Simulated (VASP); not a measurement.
**NaTl: electric field gradients with PBEsol**

Crystal: NaTl.

```
Na Tl
1.0
     0.00000    3.65905    3.65905
     3.65905    0.00000    3.65905
     3.65905    3.65905    0.00000
Na Tl
2 2
Cartesian
  3.6590 3.6590 3.6590
  5.4886 5.4886 5.4886
  0.0000 0.0000 0.0000
  1.8295 1.8295 1.8295
```

```json
{
 "Program": "VASP 6.6.1",
 "Task": "electric field gradients",
 "Functional": "PBEsol",
 "Potentials or basis": "VASP PAW PBE potentials, release 64 (Na_pv, Tl_d)",
 "Cutoff": "400 eV",
 "k mesh": "10 × 10 × 10",
 "Occupations": "fermi-dirac, width 0.05 eV",
 "Spin": "no spin polarisation",
 "Dipole correction": "no",
 "Further INCAR settings": "ALGO = Normal; EDIFF = 1e-08; NBANDS = 28"
}
```

```json
{
  "Pressure": "1.6 GPa",
  "Band gap on the k mesh": "zero (bands 20 and 21 overlap by 1.28 eV)",
  "Largest electric field gradient by atom": "under 0.05 V/Å² on every atom"
}
```

Levels at points of the mesh, in eV from the Fermi level:
```tsv
k point	band 16	band 17	band 18	band 19	band 20	band 21	band 22	band 23	band 24	band 25
(0.00, 0.00, 0.00)	-11.44	-9.32	-2.61	0.81	0.81	0.81	1.69	1.69	1.69	2.41
(0.50, 0.00, 0.00)	-11.41	-7.90	-5.82	-1.23	-0.47	-0.47	2.33	2.33	3.37	5.97
(0.50, 0.50, 0.00)	-11.38	-6.77	-6.77	-1.80	-1.80	-0.14	-0.14	6.38	6.38	7.13
```

It took 100 s on 1 thread of Intel(R) Xeon(R) Platinum 8259CL CPU @ 2.50GHz (Skylake/Cascade Lake), on a shared host, peak memory 0.24 GiB.

Caveat: the PAW data sets were made with another functional, which shifts forces and pressure a little; spin-orbit coupling is left out, which moves the levels of the heavy elements.
